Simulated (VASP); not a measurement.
# YbSm (Fm-3m) in VASP: single point with PBE

Aim: the single point of YbSm with PBE.

Program: VASP 6.6.1. These are calculated values, not measurements. Logs are shortened: lines on timing, memory, paths and dates and some standing lists are left out, and cuts for length are marked.

## Step 1: The cell of the first run

Symmetry: Fm-3m, No. 225, cubic system. The conventional cell has a = 6.065 Å, b = 6.065 Å, c = 6.065 Å, α = 90.00°, β = 90.00°, γ = 90.00°. Within 4.0 Å of Sm (site symmetry m-3m) lie 6 Yb at 3.03 Å. Yb (site symmetry m-3m) has 6 Sm at 3.03 Å within 4.0 Å.

## Step 2: Single point, PBE, collinear spin, ferromagnetic start

The input, INCAR:

```
SYSTEM = YbSm
PREC = Accurate
ENCUT = 600
EDIFF = 1E-6
ISMEAR = -1
SIGMA = 0.1
LREAL = .False.
LASPH = .True.
NELM = 200
ALGO = Normal
ISIF = 2
LWAVE = .False.
LCHARG = .False.
ISPIN = 2
MAGMOM = 5.7 0
LORBIT = 11
LMAXMIX = 6
GGA = PE
NBANDS = 31
GGA_COMPAT = .False.
```

The input, KPOINTS:

```
Automatic mesh
0
Gamma
  5 5 5
  0 0 0
```

The input, POSCAR:

```
YbSm
1.0
    0.0000000000      3.0325504700      3.0325504700
    3.0325504700      0.0000000000      3.0325504700
    3.0325504700      3.0325504700      0.0000000000
Sm Yb
1 1
Direct
    0.5000000000      0.5000000000      0.5000000000
    0.0000000000      0.0000000000      0.0000000000
```

Potentials or basis: VASP PAW PBE potentials, release 64 (Sm, Yb).

Run with:

```sh
$ cat potpaw_PBE.64/Sm/POTCAR potpaw_PBE.64/Yb/POTCAR > POTCAR
$ mpirun -np 1 vasp_std > vasp.out
```

OUTCAR:

```text
SYSTEM = YbSm
   PREC = Accurate
   ENCUT = 600
   EDIFF = 1E-6
   ISMEAR = -1
   LREAL = .False.
   LASPH = .True.
   NELM = 200
   ISIF = 2
   ISPIN = 2
   LORBIT = 11
   GGA = PE

 ion  position               nearest neighbor table
   1  0.500  0.500  0.500-   2 3.03   2 3.03   2 3.03   2 3.03   2 3.03   2 3.03
   2  0.000  0.000  0.000-   1 3.03   1 3.03   1 3.03   1 3.03   1 3.03   1 3.03

  LATTYP: Found a face centered cubic cell.
 ALAT       =     6.0651009400

  Lattice vectors:

 A1 = (   0.0000000000,   3.0325504700,   3.0325504700)
 A2 = (   3.0325504700,   0.0000000000,   3.0325504700)
 A3 = (   3.0325504700,   3.0325504700,   0.0000000000)

Analysis of symmetry for initial positions (statically):
=====================================================================
 Subroutine PRICEL returns:
 Original cell was already a primitive cell.

 Routine SETGRP: Setting up the symmetry group for a
 face centered cubic supercell.

 Subroutine GETGRP returns: Found 48 space group operations
 (whereof 48 operations were pure point group operations)
 out of a pool of 48 trial point group operations.

The static configuration has the point symmetry O_h .

Analysis of symmetry for dynamics (positions and initial velocities):
=====================================================================
 Subroutine PRICEL returns:
 Original cell was already a primitive cell.

 Routine SETGRP: Setting up the symmetry group for a
 face centered cubic supercell.

 Subroutine GETGRP returns: Found 48 space group operations
 (whereof 48 operations were pure point group operations)
 out of a pool of 48 trial point group operations.

The dynamic configuration has the point symmetry O_h .

Analysis of structural, dynamic, and magnetic symmetry:
=====================================================================
 Subroutine PRICEL returns:
 Original cell was already a primitive cell.

 Routine SETGRP: Setting up the symmetry group for a
 face centered cubic supercell.

 Subroutine GETGRP returns: Found 48 space group operations
 (whereof 48 operations were pure point group operations)
 out of a pool of 48 trial point group operations.

The overall configuration has the point symmetry O_h .

 Subroutine INISYM returns: Found 48 space group operations
 (whereof 48 operations are pure point group operations),
 and found     1 'primitive' translations

----------------------------------------------------------------------------------------

                                     Primitive cell

  volume of cell :      55.7769

  direct lattice vectors                    reciprocal lattice vectors
     0.000000000  3.032550470  3.032550470    -0.164877718  0.164877718  0.164877718
     3.032550470  0.000000000  3.032550470     0.164877718 -0.164877718  0.164877718
     3.032550470  3.032550470  0.000000000     0.164877718  0.164877718 -0.164877718

  length of vectors
     4.288674003  4.288674003  4.288674003     0.285576584  0.285576584  0.285576584

  position of ions in fractional coordinates (direct lattice)
     0.500000000  0.500000000  0.500000000
     0.000000000  0.000000000  0.000000000

  ion indices of the primitive-cell ions
   primitive index   ion index
                 1           1
                 2           2

----------------------------------------------------------------------------------------

 KPOINTS: Automatic mesh

Automatic generation of k-mesh.
 Grid dimensions read from file:
 generate k-points for:    5    5    5

 Generating k-lattice:

  Cartesian coordinates                     Fractional coordinates (reciprocal lattice)
    -0.032975544  0.032975544  0.032975544     0.200000000  0.000000000  0.000000000
     0.032975544 -0.032975544  0.032975544     0.000000000  0.200000000  0.000000000
     0.032975544  0.032975544 -0.032975544     0.000000000  0.000000000  0.200000000

  Length of vectors
     0.057115317  0.057115317  0.057115317

  Shift w.r.t. Gamma in fractional coordinates (k-lattice)
     0.000000000  0.000000000  0.000000000

 Subroutine IBZKPT returns following result:
 ===========================================

 Found     10 irreducible k-points:

 Following reciprocal coordinates:
            Coordinates               Weight
  0.000000  0.000000  0.000000      1.000000
  0.200000  0.000000  0.000000      8.000000
  0.400000  0.000000  0.000000      8.000000
  0.200000  0.200000  0.000000      6.000000
  0.400000  0.200000  0.000000     24.000000
 -0.400000  0.200000  0.000000     24.000000
 -0.200000  0.200000  0.000000     12.000000
  0.400000  0.400000  0.000000      6.000000
 -0.400000  0.400000  0.000000     12.000000
 -0.400000  0.400000  0.200000     24.000000
   k-points           NKPTS =     10   k-points in BZ     NKDIM =     10   number of bands    NBANDS=     31
   number of dos      NEDOS =    301   number of ions     NIONS =      2
   total plane-waves  NPLWV =  46656
   dimension x,y,z NGX =    36 NGY =   36 NGZ =   36
   dimension x,y,z NGXF=    72 NGYF=   72 NGZF=   72
   ions per type =               1   1
   NGX,Y,Z   is equivalent  to a cutoff of  13.96, 13.96, 13.96 a.u.
   NGXF,Y,Z  is equivalent  to a cutoff of  27.91, 27.91, 27.91 a.u.
 SYSTEM =  YbSm
   PREC   = accura    normal or accurate (medium, high low for compatibility)
   ISTART =      0    job   : 0-new  1-cont  2-samecut
   ICHARG =      2    charge: 1-file 2-atom 10-const
   ISPIN  =      2    spin polarized calculation?
   LNONCOLLINEAR =      F non collinear calculations
   LSORBIT =      F    spin-orbit coupling
   LASPH  =      T    aspherical Exc in radial PAW
   ENCUT  =  600.0 eV  44.10 Ry    6.64 a.u.   8.57  8.57  8.57*2*pi/ulx,y,z
   NELM   =    200;   NELMIN=  2; NELMDL= -5     # of ELM steps
   EDIFF  = 0.1E-05   stopping-criterion for ELM
   LREAL  =      F    real-space projection
   EDIFFG = 0.1E-04   stopping-criterion for IOM
   NSW    =      0    number of steps for IOM
   IBRION =     -1    ionic relax: 0-MD 1-quasi-New 2-CG
   NFREE  =      0    steps in history (QN), initial steepest desc. (CG)
   ISIF   =      2    stress and relaxation
   ISYM   =      2    0-nonsym 1-usesym 2-fastsym
   POTIM  = 0.5000    time-step for ionic-motion
   TEBEG  =    0.0;   TEEND  =   0.0 temperature during run
   PSTRESS=    0.0 pullay stress
   NELECT =      40.0000    total number of electrons
   NUPDOWN=      -1.0000    fix difference up-down
   EMIN   =  10.00;   EMAX   =-10.00  energy-range for DOS
   EFERMI =   0.00;   METHOD = LEGACY
   ISMEAR =    -1;   SIGMA  =   0.10  broadening in eV -4-tet -1-fermi 0-gaus
   EFERMI_NEDOS =   21; number of points for ismear=-14 and -15
   IALGO  =     38    algorithm
   IMIX   =      4    mixing-type and parameters
     AMIX     =   0.40;   BMIX     =  1.00
     AMIX_MAG =   1.60;   BMIX_MAG =  1.00
  volume/ion in A,a.u.               =      27.89       188.20
  Fermi-wavevector in a.u.,A,eV,Ry     =   1.465357  2.769123 29.215400  2.147271
  Thomas-Fermi vector in A             =   2.581224
   LORBIT       =     11    0 simple, 1 ext, 2 COOP (PROOUT), +10 PAW based schemes
   GGA     = PE    functional components
   LHFCALC =     F    Hartree Fock is set to
   AEXX    =    0.0000 exact exchange contribution
   IVDW    =     0    specifies the selected vdW correction
   LEPSILON=     F    determine dielectric tensor
   LRPA    =     F    only Hartree local field effects (RPA)
 spin polarized calculation
  energy-cutoff  :      600.00
  volume of cell :       55.78
 maximum number of plane-waves:      1877
 NGX is ok and might be reduce to    36

 number of electron      40.0000003 magnetization       6.0474853

 Free energy of the ion-electron system (eV)
  ---------------------------------------------------
  ext. energy  EPLUGINS =         0.00000000
  ---------------------------------------------------
  free energy    TOTEN  =       -11.59947043 eV

  energy without entropy =      -11.34444236  energy(sigma->0) =      -11.47195639

 E-fermi :   3.0588     XC(G=0): -10.6373

 val. band max:        3.0163181488   @ k =   0.2000   0.2000   0.0000
 cond. band min:       3.0621023592   @ k =   0.2000   0.2000   0.0000
 fundamental gap:      0.0457842104
 Fermi energy:         3.0588384466

 spin component 1

 k-point     1 :       0.0000    0.0000    0.0000
  band No.  band energies     occupation
      1     -48.6974      1.00000
      2     -36.8556      1.00000
      3     -21.1155      1.00000
      4     -21.1155      1.00000
      5     -21.1155      1.00000
      6     -16.4000      1.00000
[... 23 lines left out ...]
     30      11.3264      0.00000
     31      11.3264      0.00000
[... 274 lines left out ...]
  band No.  band energies     occupation
      1     -48.6935      1.00000
      2     -36.8482      1.00000
      3     -21.2083      1.00000
      4     -21.2060      1.00000
      5     -21.1023      1.00000
      6     -16.5845      1.00000
[... 23 lines left out ...]
     30       7.7389      0.00000
     31       7.8114      0.00000
 Fermi energy:         3.0588384466

 spin component 2

 k-point     1 :       0.0000    0.0000    0.0000
  band No.  band energies     occupation
      1     -48.6902      1.00000
      2     -34.2500      1.00000
      3     -21.0518      1.00000
      4     -21.0518      1.00000
      5     -21.0518      1.00000
      6     -14.4883      1.00000
[... 23 lines left out ...]
     30      11.9259      0.00000
     31      11.9259      0.00000
[... 275 lines left out ...]
      1     -48.6867      1.00000
      2     -34.2392      1.00000
      3     -21.1298      1.00000
      4     -21.1286      1.00000
      5     -21.0494      1.00000
      6     -14.7009      1.00000
[... 23 lines left out ...]
     30       8.3196      0.00000
     31       8.4888      0.00000

------------------------ aborting loop because EDIFF is reached ----------------------------------------

  FORCE on cell =-STRESS in cart. coord.  units (eV):
  Direction    XX          YY          ZZ          XY          YZ          ZX
  --------------------------------------------------------------------------------------
  -------------------------------------------------------------------------------------
  Total        3.2190788      3.2190788      3.2190788     -0.0000000      0.0000000     -0.0000000
  in kB       92.4672798     92.4672798     92.4672798     -0.0000000      0.0000000     -0.0000000
  external PRESSURE =      92.4672798 kB  Pullay stress =       0.0000000 kB

 VOLUME and BASIS-vectors are now :
 -----------------------------------------------------------------------------
  energy-cutoff  :      600.00
  volume of cell :       55.78
      direct lattice vectors                 reciprocal lattice vectors
     0.000000000  3.032550470  3.032550470    -0.164877718  0.164877718  0.164877718
     3.032550470  0.000000000  3.032550470     0.164877718 -0.164877718  0.164877718
     3.032550470  3.032550470  0.000000000     0.164877718  0.164877718 -0.164877718

 POSITION                                       TOTAL-FORCE (eV/Angst)
 -----------------------------------------------------------------------------------
      3.03255      3.03255      3.03255        -0.000000      0.000000     -0.000000
      0.00000      0.00000      0.00000         0.000000     -0.000000      0.000000
 -----------------------------------------------------------------------------------
    total drift:                                0.000000      0.000000      0.000000

  FREE ENERGIE OF THE ION-ELECTRON SYSTEM (eV)
  ---------------------------------------------------
  free  energy   TOTEN  =       -11.5994704294 eV

  energy  without entropy=      -11.3444423575  energy(sigma->0) =      -11.47195639

 total charge

# of ion       s       p       d       f       tot
--------------------------------------------------
    1        2.067   5.611   0.611   5.514  13.803
    2        2.280   5.979   0.506  13.570  22.334
--------------------------------------------------
tot          4.346  11.590   1.117  19.084  36.137

 magnetization (x)

# of ion       s       p       d       f       tot
--------------------------------------------------
    1       -0.010  -0.087   0.156   5.483   5.541
    2        0.020   0.017   0.095  -0.081   0.051
--------------------------------------------------
tot          0.010  -0.070   0.250   5.401   5.592
```

Run time: 2 min. Hardware: 1 thread of Intel Xeon 8481C, shared host; peak memory 0.27 GiB.

Results:

* Free energy: -11.5995 eV
* Pressure: 9.2 GPa
* Net moment: 6.05 μB per cell
* Site moments: Sm +5.54; Yb +0.05 μB
* Valence electrons inside the program's atomic spheres: Sm 13.80; Yb 22.33

Caveat: the magnetic or orbital state may not be the lowest; the cell stands under pressure; spin-orbit coupling is left out, which moves the levels of the heavy elements; semilocal functionals describe open f shells poorly, which spoils levels, moments and volumes.
